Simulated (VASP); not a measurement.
**MgSe: single point with PBE**

Crystal: MgSe.

```
Mg Se
1.0
     0.00000    3.01814    2.91061
     3.01814    0.00000    2.91061
     3.01814    3.01814    0.00000
Mg Se
1 1
Direct
  0.00000 0.00000 0.00000
  0.25000 0.25000 0.25000
```

This cell differs from its parent crystal: epitaxial xy strain +1.5%.

| Item | Value |
| --- | --- |
| Program | VASP 6.6.1 |
| Task | single point |
| Functional | PBE |
| Potentials or basis | VASP PAW PBE potentials, release 64 (Mg, Se) |
| Cutoff | 600 eV |
| k mesh | 4 × 4 × 4 |
| Occupations | gaussian, width 0.01 eV |
| Spin | no spin polarisation |
| Dipole correction | no |
| Further INCAR settings | ALGO = Normal; EDIFF = 1e-06; NBANDS = 11 |

```json
{
 "Pressure": "0.8 GPa",
 "Band gap on the k mesh": "2.53 eV, direct"
}
```

Stress tensor (GPa, compression positive):
```
0.56 0.00 0.00
0.00 0.56 0.00
0.00 0.00 1.17
```

Levels at points of the mesh, in eV from the valence-band top:
| k point | band 1 | band 2 | band 3 | band 4 | band 5 | band 6 | band 7 | band 8 | band 9 |
| --- | --- | --- | --- | --- | --- | --- | --- | --- | --- |
| (0.00, 0.00, 0.00) | -11.63 | -0.09 | -0.09 | 0.00 | 2.53 | 7.02 | 7.02 | 7.03 | 9.90 |
| (0.50, 0.00, 0.00) | -11.09 | -3.24 | -0.51 | -0.34 | 4.11 | 6.69 | 7.03 | 8.09 | 11.41 |
| (0.50, 0.50, 0.00) | -10.88 | -2.86 | -1.27 | -1.27 | 3.33 | 4.63 | 10.81 | 11.06 | 11.06 |
| (0.50, 0.00, 0.50) | -10.92 | -3.03 | -1.11 | -1.09 | 3.40 | 4.90 | 10.43 | 10.84 | 11.49 |

Run time: 11 s on 1 thread of Intel(R) Xeon(R) Platinum 8375C CPU @ 2.90GHz (Ice Lake) (shared host), peak memory 0.2 GiB.

Caveat: the k points lie up to 0.46 Å⁻¹ apart; the cell differs from its parent crystal (epitaxial xy strain +1.5%).
